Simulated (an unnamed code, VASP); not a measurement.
BaSrTi2O6 in VASP and in the unnamed code

INCAR

```
PREC = Accurate ; ENCUT = 520
EDIFF = 1E-6 ; ISMEAR = 0
SIGMA = 0.1 ; LREAL = Auto
LASPH = T ; NELM = 80
ALGO = Normal ; ISIF = 2
LWAVE = F ; LCHARG = F
GGA = PS ; NBANDS = 96
```

File KPOINTS:

```
regular mesh
0
Gamma
  4 4 4
```

File POSCAR:

```
BaSrTi2O6
1.0
   -3.9556400000      3.9556400000      3.9556400000
    3.9556400000     -3.9556400000      3.9556400000
    3.9556400000      3.9556400000     -3.9556400000
Ba Sr Ti O
2 2 4 12
Direct
    0.5000000000      0.5000000000      0.5000000000
    0.0000000000      0.0000000000      0.5000000000
    0.0000000000      0.5000000000      0.0000000000
    0.5000000000      0.0000000000      0.0000000000
    0.0000000000      0.0000000000      0.0000000000
    0.5000000000      0.5000000000      0.0000000000
    0.5000000000      0.0000000000      0.5000000000
    0.0000000000      0.5000000000      0.5000000000
    0.0000000000      0.2500000000      0.2500000000
    0.5000000000      0.7500000000      0.2500000000
    0.5000000000      0.2500000000      0.7500000000
    0.0000000000      0.7500000000      0.7500000000
    0.2500000000      0.0000000000      0.2500000000
    0.7500000000      0.5000000000      0.2500000000
    0.7500000000      0.0000000000      0.7500000000
    0.2500000000      0.5000000000      0.7500000000
    0.2500000000      0.2500000000      0.0000000000
    0.7500000000      0.7500000000      0.0000000000
    0.7500000000      0.2500000000      0.5000000000
    0.2500000000      0.7500000000      0.5000000000
```

Input for the unnamed code:

```yaml
crystal:
  lattice:
    - [-3.95564, 3.95564, 3.95564]
    - [3.95564, -3.95564, 3.95564]
    - [3.95564, 3.95564, -3.95564]
  atoms:
    - { symbol: Ba, position: [0.5, 0.5, 0.5] }
    - { symbol: Ba, position: [0.0, 0.0, 0.5] }
    - { symbol: Sr, position: [0.0, 0.5, 0.0] }
    - { symbol: Sr, position: [0.5, 0.0, 0.0] }
    - { symbol: Ti, position: [0.0, 0.0, 0.0] }
    - { symbol: Ti, position: [0.5, 0.5, 0.0] }
    - { symbol: Ti, position: [0.5, 0.0, 0.5] }
    - { symbol: Ti, position: [0.0, 0.5, 0.5] }
    - { symbol: O, position: [0.0, 0.25, 0.25] }
    - { symbol: O, position: [0.5, 0.75, 0.25] }
    - { symbol: O, position: [0.5, 0.25, 0.75] }
    - { symbol: O, position: [0.0, 0.75, 0.75] }
    - { symbol: O, position: [0.25, 0.0, 0.25] }
    - { symbol: O, position: [0.75, 0.5, 0.25] }
    - { symbol: O, position: [0.75, 0.0, 0.75] }
    - { symbol: O, position: [0.25, 0.5, 0.75] }
    - { symbol: O, position: [0.25, 0.25, 0.0] }
    - { symbol: O, position: [0.75, 0.75, 0.0] }
    - { symbol: O, position: [0.75, 0.25, 0.5] }
    - { symbol: O, position: [0.25, 0.75, 0.5] }
basis:
  ecutwfc: 420
kpoints:
  mp_grid: { grid: [4, 4, 4] }
hamiltonian:
  xc: pbesol
scf:
  occupations: { method: gaussian, width: 0.1 }
output:
  forces: true
  stress: true
  eigenvalues: true
```

Alike in both runs: task single point; functional PBEsol; k mesh 4 × 4 × 4; occupations gaussian, width 0.1 eV; no spin polarisation.

```csv
,VASP,unnamed code
version,VASP 6.6.1,unnamed code
potentials or method,"VASP PAW PBE potentials, release 64 (Ba_sv, Sr_sv, Ti_sv, O)","scalar-relativistic, plane waves, PAW"
plane-wave cutoff (eV),520,420
valence electrons in the cell,160,160
```

|  | VASP | unnamed code | unnamed code less VASP |
| --- | --- | --- | --- |
| gap on the k mesh at the Fermi level (eV) | 1.75 | 1.80 | +0.051 |
| least direct gap on the mesh (eV) | 1.83 | 1.85 | +0.027 |
| pressure (GPa) | -2.0 | -3.2 | -1.20 |
| rms of the force components (eV/Å) | 0.139 | 0.120 | -0.0184 |

VASP's potentials were made for PBE, not for PBEsol. Atom by atom the forces differ by 0.018 eV/Å (rms over components). The functional is the same, so the differences come from potentials, cutoffs and numerics.

Neither program's run includes spin-orbit coupling.

Cost of the runs:

|  | VASP | unnamed code |
| --- | --- | --- |
| wall time | not given | 5.6 s |
| run on | 1 core | 8 threads |
| processor | Intel Xeon Platinum 8488C (Sapphire Rapids) | Intel Xeon Platinum 8375C (Ice Lake) |
| launch command | `mpirun -np 1 vasp_std > vasp.out` | `dft run input.yaml --threads 8 --pin off --max-ram 22528MiB --backend cpu --events-out ev --progress --plain --runs-dir out` |

Each time is that of a single run on a shared host, so it is rough. A time includes anything else that the run computed. The unnamed code was a development build. These times show the scale of the cost.
